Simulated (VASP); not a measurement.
# ZnSe (I-4m2) in VASP: notebook, part 2 of 2

VASP 6.6.1.

## (3) Single point, r2SCAN (in-plane strain -0.02, then relaxed in part)

POSCAR

```
ZnSe
1.0
    2.7762711619      2.7762711619      0.0000000000
   -2.7762711619      2.7762711619      0.0000000000
    0.0000000000      2.7762711619      2.8975520888
Zn Se
1 1
Direct
    0.0000000000      0.0000000000      0.0000000000
    0.7500000000      0.2500000000      0.5000000000
```

INCAR.step1

```
PREC     = Accurate       # precision mode
ENCUT    = 520            # plane-wave cutoff, eV
ISMEAR   = 0              # smearing method
SIGMA    = 0.01           # smearing width, eV
LREAL    = False          # projectors in reciprocal space
LASPH    = True           # aspherical terms in the spheres
NELM     = 100            # most SCF steps
NBANDS   = 16             # bands
GGA      = PE             # functional
ALGO     = Normal         # electronic algorithm
EDIFF    = 1E-4           # SCF threshold, eV
LWAVE    = True           # write WAVECAR
LCHARG   = False          # write CHGCAR
```

INCAR.step2

```
PREC     = Accurate       # precision mode
ENCUT    = 520            # plane-wave cutoff, eV
EDIFF    = 1E-6           # SCF threshold, eV
ISMEAR   = 0              # smearing method
SIGMA    = 0.01           # smearing width, eV
LREAL    = False          # projectors in reciprocal space
LASPH    = True           # aspherical terms in the spheres
NELM     = 100            # most SCF steps
ALGO     = Normal         # electronic algorithm
ISIF     = 2              # what is computed and relaxed
LWAVE    = False          # write WAVECAR
LCHARG   = False          # write CHGCAR
METAGGA  = R2SCAN         # meta-GGA
LMIXTAU  = True         
NBANDS   = 16             # bands
ISTART   = 1
```

KPOINTS

```
Automatic mesh
0
Gamma
  8 8 8
```

Potentials or basis: VASP PAW PBE potentials, release 64 (Zn, Se).

The run is started by

```
$ cat potpaw_PBE.64/Zn/POTCAR potpaw_PBE.64/Se/POTCAR > POTCAR
$ cp INCAR.step1 INCAR
$ mpirun -np 1 vasp_std > vasp.out
$ cp INCAR.step2 INCAR
$ mpirun -np 1 vasp_std > vasp.out
```

OUTCAR:

```text
PREC = Accurate
   ENCUT = 520
   EDIFF = 1E-6
   ISMEAR = 0
   LREAL = False
   LASPH = True
   NELM = 100
   ISIF = 2
   METAGGA = R2SCAN
   ISTART = 1

 ion  position               nearest neighbor table
   1  0.000  0.000  0.000-   2 2.44   2 2.44   2 2.44   2 2.44
   2  0.750  0.250  0.500-   1 2.44   1 2.44   1 2.44   1 2.44

  LATTYP: Found a body centered tetragonal cell.
 ALAT       =     3.9262403300
 C/A-ratio  =     1.4759932379

  Lattice vectors:

 A1 = (   2.7762711619,   0.0000000000,  -2.8975520888)
 A2 = (  -2.7762711619,   0.0000000000,  -2.8975520888)
 A3 = (   0.0000000000,   2.7762711619,   2.8975520888)

Analysis of symmetry for initial positions (statically):
=====================================================================
 Subroutine PRICEL returns:
 Original cell was already a primitive cell.

 Routine SETGRP: Setting up the symmetry group for a
 body centered tetragonal supercell.

 Subroutine GETGRP returns: Found  8 space group operations
 (whereof  8 operations were pure point group operations)
 out of a pool of 16 trial point group operations.

The static configuration has the point symmetry D_2d.

Analysis of symmetry for dynamics (positions and initial velocities):
=====================================================================
 Subroutine PRICEL returns:
 Original cell was already a primitive cell.

 Routine SETGRP: Setting up the symmetry group for a
 body centered tetragonal supercell.

 Subroutine GETGRP returns: Found  8 space group operations
 (whereof  8 operations were pure point group operations)
 out of a pool of 16 trial point group operations.

The dynamic configuration has the point symmetry D_2d.

 Subroutine INISYM returns: Found  8 space group operations
 (whereof  8 operations are pure point group operations),
 and found     1 'primitive' translations

----------------------------------------------------------------------------------------

                                     Primitive cell

  volume of cell :      44.6668

  direct lattice vectors                    reciprocal lattice vectors
     2.776271162  2.776271162  0.000000000     0.180097682  0.180097682 -0.172559452
    -2.776271162  2.776271162  0.000000000    -0.180097682  0.180097682 -0.172559452
     0.000000000  2.776271162  2.897552089     0.000000000  0.000000000  0.345118904

  length of vectors
     3.926240330  3.926240330  4.012915358     0.307647711  0.307647711  0.345118904

  position of ions in fractional coordinates (direct lattice)
     0.000000000  0.000000000  0.000000000
     0.750000000  0.250000000  0.500000000

  ion indices of the primitive-cell ions
   primitive index   ion index
                 1           1
                 2           2

----------------------------------------------------------------------------------------

 KPOINTS: Automatic mesh

Automatic generation of k-mesh.
 Grid dimensions read from file:
 generate k-points for:    8    8    8

 Generating k-lattice:

  Cartesian coordinates                     Fractional coordinates (reciprocal lattice)
     0.022512210  0.022512210 -0.021569931     0.125000000  0.000000000 -0.000000000
    -0.022512210  0.022512210 -0.021569931     0.000000000  0.125000000 -0.000000000
     0.000000000  0.000000000  0.043139863     0.000000000  0.000000000  0.125000000

  Length of vectors
     0.038455964  0.038455964  0.043139863

  Shift w.r.t. Gamma in fractional coordinates (k-lattice)
     0.000000000  0.000000000  0.000000000

 Subroutine IBZKPT returns following result:
 ===========================================

 Found     59 irreducible k-points:

 Following reciprocal coordinates:
            Coordinates               Weight
  0.000000  0.000000  0.000000      1.000000
  0.125000  0.000000  0.000000      8.000000
  0.250000  0.000000  0.000000      8.000000
  0.375000  0.000000  0.000000      8.000000
  0.500000  0.000000  0.000000      4.000000
  0.125000  0.125000  0.000000      8.000000
[... 16 lines left out ...]
  0.250000  0.000000  0.125000      4.000000
  0.375000  0.000000  0.125000      8.000000
 [... further k-points ...]
   k-points           NKPTS =     59   k-points in BZ     NKDIM =     59   number of bands    NBANDS=     16
   number of dos      NEDOS =    301   number of ions     NIONS =      2
   total plane-waves  NPLWV =  27000
   dimension x,y,z NGX =    30 NGY =   30 NGZ =   30
   dimension x,y,z NGXF=    60 NGYF=   60 NGZF=   60
   ions per type =               1   1
   NGX,Y,Z   is equivalent  to a cutoff of  12.70, 12.70, 12.43 a.u.
   NGXF,Y,Z  is equivalent  to a cutoff of  25.41, 25.41, 24.86 a.u.
 SYSTEM =  unknown system
   PREC   = accura    normal or accurate (medium, high low for compatibility)
   ISTART =      1    job   : 0-new  1-cont  2-samecut
   ICHARG =      0    charge: 1-file 2-atom 10-const
   ISPIN  =      1    spin polarized calculation?
   LNONCOLLINEAR =      F non collinear calculations
   LSORBIT =      F    spin-orbit coupling
   LASPH  =      T    aspherical Exc in radial PAW
   ENCUT  =  520.0 eV  38.22 Ry    6.18 a.u.   7.30  7.30  7.46*2*pi/ulx,y,z
   NELM   =    100;   NELMIN=  2; NELMDL=  0     # of ELM steps
   EDIFF  = 0.1E-05   stopping-criterion for ELM
   LREAL  =      F    real-space projection
   EDIFFG = 0.1E-04   stopping-criterion for IOM
   NSW    =      0    number of steps for IOM
   IBRION =     -1    ionic relax: 0-MD 1-quasi-New 2-CG
   NFREE  =      0    steps in history (QN), initial steepest desc. (CG)
   ISIF   =      2    stress and relaxation
   ISYM   =      2    0-nonsym 1-usesym 2-fastsym
   POTIM  = 0.5000    time-step for ionic-motion
   TEBEG  =    0.0;   TEEND  =   0.0 temperature during run
   PSTRESS=    0.0 pullay stress
   NELECT =      18.0000    total number of electrons
   NUPDOWN=      -1.0000    fix difference up-down
   EMIN   =  10.00;   EMAX   =-10.00  energy-range for DOS
   EFERMI =   0.00;   METHOD = LEGACY
   ISMEAR =     0;   SIGMA  =   0.01  broadening in eV -4-tet -1-fermi 0-gaus
   EFERMI_NEDOS =   21; number of points for ismear=-14 and -15
   IALGO  =     38    algorithm
   IMIX   =      4    mixing-type and parameters
     AMIX     =   0.40;   BMIX     =  1.00
     AMIX_MAG =   1.60;   BMIX_MAG =  1.00
  volume/ion in A,a.u.               =      22.33       150.71
  Fermi-wavevector in a.u.,A,eV,Ry     =   1.209216  2.285087 19.894494  1.462204
  Thomas-Fermi vector in A             =   2.344800
   LORBIT       =      0    0 simple, 1 ext, 2 COOP (PROOUT), +10 PAW based schemes
   METAGGA = R2SCAN    functional components
   LHFCALC =     F    Hartree Fock is set to
   AEXX    =    0.0000 exact exchange contribution
   IVDW    =     0    specifies the selected vdW correction
   LEPSILON=     F    determine dielectric tensor
   LRPA    =     F    only Hartree local field effects (RPA)
 non-spin polarized calculation
 Gauss-broadening in eV      SIGMA  =   0.01
  energy-cutoff  :      520.00
  volume of cell :       44.67
 maximum number of plane-waves:      1221
 NGX is ok and might be reduce to    30

 number of electron      17.9999990 magnetization

 Free energy of the ion-electron system (eV)
  ---------------------------------------------------
  ext. energy  EPLUGINS =         0.00000000
  ---------------------------------------------------
  free energy    TOTEN  =       -24.89925154 eV

  energy without entropy =      -24.89925154  energy(sigma->0) =      -24.89925154

 E-fermi :   1.5805     XC(G=0): -10.0131

 val. band max:        1.5191548002   @ k =   0.0000   0.0000   0.0000
 cond. band min:       3.4021623433   @ k =   0.0000   0.0000   0.0000
 fundamental gap:      1.8830075431
 Fermi energy:         1.5805425533

 k-point     1 :       0.0000    0.0000    0.0000
  band No.  band energies     occupation
      1     -12.3749      2.00000
      2      -5.3140      2.00000
      3      -5.2931      2.00000
      4      -5.2931      2.00000
      5      -4.8792      2.00000
      6      -4.8722      2.00000
[... 8 lines left out ...]
     15      13.0870      0.00000
     16      13.9332      0.00000
[... 419 lines left out ...]
 k-point    24 :       0.3750    0.0000    0.1250
  band No.  band energies     occupation
      1     -11.7954      2.00000
      2      -5.2326      2.00000
      3      -5.2104      2.00000
      4      -5.1688      2.00000
      5      -4.8900      2.00000
      6      -4.8452      2.00000
[... 8 lines left out ...]
     15      13.4800      0.00000
     16      14.5621      0.00000

 [... further k-points ...]

------------------------ aborting loop because EDIFF is reached ----------------------------------------

  FORCE on cell =-STRESS in cart. coord.  units (eV):
  Direction    XX          YY          ZZ          XY          YZ          ZX
  --------------------------------------------------------------------------------------
  -------------------------------------------------------------------------------------
  Total        0.5179338      0.5179338      0.0370867      0.0000000      0.0000000      0.0000000
  in kB       18.5780372     18.5780372      1.3302822      0.0000000      0.0000000      0.0000000
  external PRESSURE =      12.8287855 kB  Pullay stress =       0.0000000 kB

 VOLUME and BASIS-vectors are now :
 -----------------------------------------------------------------------------
  energy-cutoff  :      520.00
  volume of cell :       44.67
      direct lattice vectors                 reciprocal lattice vectors
     2.776271162  2.776271162  0.000000000     0.180097682  0.180097682 -0.172559452
    -2.776271162  2.776271162  0.000000000    -0.180097682  0.180097682 -0.172559452
     0.000000000  2.776271162  2.897552089     0.000000000  0.000000000  0.345118904

 POSITION                                       TOTAL-FORCE (eV/Angst)
 -----------------------------------------------------------------------------------
      0.00000      0.00000      0.00000         0.000000      0.000000      0.000000
      1.38814      4.16441      1.44878        -0.000000     -0.000000      0.000000
 -----------------------------------------------------------------------------------
    total drift:                               -0.000049      0.000000     -0.000000

  FREE ENERGIE OF THE ION-ELECTRON SYSTEM (eV)
  ---------------------------------------------------
  free  energy   TOTEN  =       -24.8992515414 eV

  energy  without entropy=      -24.8992515414  energy(sigma->0) =      -24.89925154
```

Wall time 3.7 min (1 thread of Intel Xeon Platinum 8259CL at 2.50GHz (Skylake/Cascade Lake), shared host); peak memory 0.19 GiB.

Results:

| Property | Result |
| --- | --- |
| Free energy | -24.8993 eV |
| Pressure | 1.3 GPa |
| Band gap on the k mesh | 1.88 eV |

Caveat: the cell differs from its parent crystal (in-plane strain -0.02, then relaxed in part); the PAW data sets were made with another functional, which shifts forces and pressure a little.

## (4) Single point, r2SCAN (in-plane strain -0.01)

POSCAR

```
ZnSe
1.0
    2.8046004595      2.8046004595      0.0000000000
   -2.8046004595      2.8046004595      0.0000000000
    0.0000000000      2.8046004595      2.8499273356
Zn Se
1 1
Direct
    0.0000000000      0.0000000000      0.0000000000
    0.7500000000      0.2500000000      0.5000000000
```

INCAR.step1

```
SYSTEM = ZnSe
PREC = Accurate
ENCUT = 520
ISMEAR = 0
SIGMA = 0.01
LREAL = .FALSE.
LASPH = .TRUE.
NELM = 100
NBANDS = 16
GGA = PE
ALGO = Normal
EDIFF = 1E-4
LWAVE = .TRUE.
LCHARG = .FALSE.
```

INCAR.step2

```
SYSTEM = ZnSe
PREC = Accurate
ENCUT = 520
EDIFF = 1E-7
ISMEAR = 0
SIGMA = 0.01
LREAL = .FALSE.
LASPH = .TRUE.
NELM = 100
ALGO = Normal
ISIF = 2
LWAVE = .FALSE.
LCHARG = .TRUE.
METAGGA = R2SCAN
LMIXTAU = .TRUE.
LELF = .TRUE.
LVHAR = .TRUE.
NBANDS = 16
ISTART = 1
```

KPOINTS

```
Automatic mesh
0
G
  8 8 8
  0 0 0
```

The run is started by

```
$ cat potpaw_PBE.64/Zn/POTCAR potpaw_PBE.64/Se/POTCAR > POTCAR
$ cp INCAR.step1 INCAR
$ mpirun -np 1 vasp_std > vasp.out
$ cp INCAR.step2 INCAR
$ mpirun -np 1 vasp_std > vasp.out
```

It took 3.7 min on 1 thread of Intel Xeon Platinum 8259CL at 2.50GHz (Skylake/Cascade Lake), shared host; peak memory 0.19 GiB.

Results (log left out):

| Item | Value |
| --- | --- |
| Free energy | -24.9063 eV |
| Pressure | 1.0 GPa |
| Band gap on the k mesh | 1.91 eV |

Stress tensor (GPa, compression positive):
```
1.25 0.00 0.00
0.00 1.25 0.00
0.00 0.00 0.61
```

Levels at points of the mesh, in eV from the valence-band top:
```csv
k point,band 7,band 8,band 9,band 10,band 11,band 12
"(0.00, 0.00, 0.00)",-0.06,0.00,0.00,1.91,6.29,6.29
"(0.50, 0.00, 0.00)",-5.42,-0.98,-0.88,3.06,6.78,6.91
"(0.50, 0.50, 0.00)",-4.85,-2.35,-2.32,3.26,3.80,11.66
"(0.00, 0.00, 0.50)",-4.94,-2.25,-2.25,3.34,3.96,11.50
```

Caveat: the cell differs from its parent crystal (in-plane strain -0.01); the PAW data sets were made with another functional, which shifts forces and pressure a little.

## (5) Single point, r2SCAN (in-plane strain -0.01, then relaxed in part)

Changes to POSCAR since step 4:

```diff
@@ -4,3 +4,3 @@
    -2.8046004595      2.8046004595      0.0000000000
-    0.0000000000      2.8046004595      2.8499273356
+    0.0000000000      2.8046004595      2.8652739831
 Zn Se
```

INCAR.step1

```
PREC     = Accurate       # precision mode
ENCUT    = 520            # plane-wave cutoff, eV
ISMEAR   = 0              # smearing method
SIGMA    = 0.01           # smearing width, eV
LREAL    = False          # projectors in reciprocal space
LASPH    = True           # aspherical terms in the spheres
NELM     = 60             # most SCF steps
NBANDS   = 16             # bands
GGA      = PE             # functional
ALGO     = Normal         # electronic algorithm
EDIFF    = 1E-4           # SCF threshold, eV
LWAVE    = True           # write WAVECAR
LCHARG   = False          # write CHGCAR
```

INCAR.step2

```
PREC     = Accurate       # precision mode
ENCUT    = 520            # plane-wave cutoff, eV
EDIFF    = 1E-6           # SCF threshold, eV
ISMEAR   = 0              # smearing method
SIGMA    = 0.01           # smearing width, eV
LREAL    = False          # projectors in reciprocal space
LASPH    = True           # aspherical terms in the spheres
NELM     = 60             # most SCF steps
ALGO     = Normal         # electronic algorithm
ISIF     = 2              # what is computed and relaxed
LWAVE    = False          # write WAVECAR
LCHARG   = True           # write CHGCAR
METAGGA  = R2SCAN         # meta-GGA
LMIXTAU  = True         
LELF     = True           # ELF
LVHAR    = True         
NBANDS   = 16             # bands
ISTART   = 1
```

KPOINTS

```
regular mesh
0
Gamma
  8 8 8
```

The run is started by

```
$ cat potpaw_PBE.64/Zn/POTCAR potpaw_PBE.64/Se/POTCAR > POTCAR
$ cp INCAR.step1 INCAR
$ mpirun -np 1 vasp_std > vasp.out
$ cp INCAR.step2 INCAR
$ mpirun -np 1 vasp_std > vasp.out
```

It took 3.3 min on 1 thread of Intel Xeon Platinum 8259CL at 2.50GHz (Skylake/Cascade Lake), shared host; peak memory 0.19 GiB.

Results (log left out):

| Quantity | Value |
| --- | --- |
| Free energy | -24.9067 eV |
| Pressure | 0.7 GPa |
| Band gap on the k mesh | 1.88 eV |

Stress tensor (GPa, compression positive):
```
0.95 0.00 0.00
0.00 0.95 0.00
0.00 0.00 0.09
```

Levels at points of the mesh, in eV from the valence-band top:
```csv
k point,band 6,band 7,band 8,band 9,band 10,band 11,band 12,band 13
"(0.00, 0.00, 0.00)",-6.34,-0.08,0.00,0.00,1.88,6.28,6.28,6.30
"(0.50, 0.00, 0.00)",-6.18,-5.39,-0.99,-0.86,3.04,6.76,6.92,9.08
"(0.50, 0.50, 0.00)",-6.15,-4.82,-2.35,-2.31,3.25,3.77,11.62,11.96
"(0.00, 0.00, 0.50)",-6.18,-4.95,-2.22,-2.22,3.36,3.99,11.41,12.12
```

Caveat: the cell differs from its parent crystal (in-plane strain -0.01, then relaxed in part); the PAW data sets were made with another functional, which shifts forces and pressure a little.

## (6) Summary

| cell | gap on the mesh (eV) | pressure (GPa) |
| --- | --- | --- |
| a = 3.926, b = 3.926, c = 3.991 Å, angles 60.5, 60.5, 90.0°, 2 atoms | 1.95 | 2.1 |
| a = 3.926, b = 3.926, c = 4.013 Å, angles 60.7, 60.7, 90.0°, 2 atoms | 1.88 | 1.3 |
| a = 3.966, b = 3.966, c = 3.998 Å, angles 60.3, 60.3, 90.0°, 2 atoms | 1.91 | 1.0 |
| a = 3.966, b = 3.966, c = 4.009 Å, angles 60.4, 60.4, 90.0°, 2 atoms | 1.88 | 0.7 |

Alike in all rows: task single point; level r2SCAN; potentials or basis VASP PAW PBE potentials, release 64 (Zn, Se); no spin polarisation; k mesh 8 × 8 × 8; cutoff (eV) 520; smearing gaussian 0.01 eV.

Caveats: the PAW data sets were made with another functional, which shifts forces and pressure a little.

Absolute energies hang on the potentials; compare differences alone.
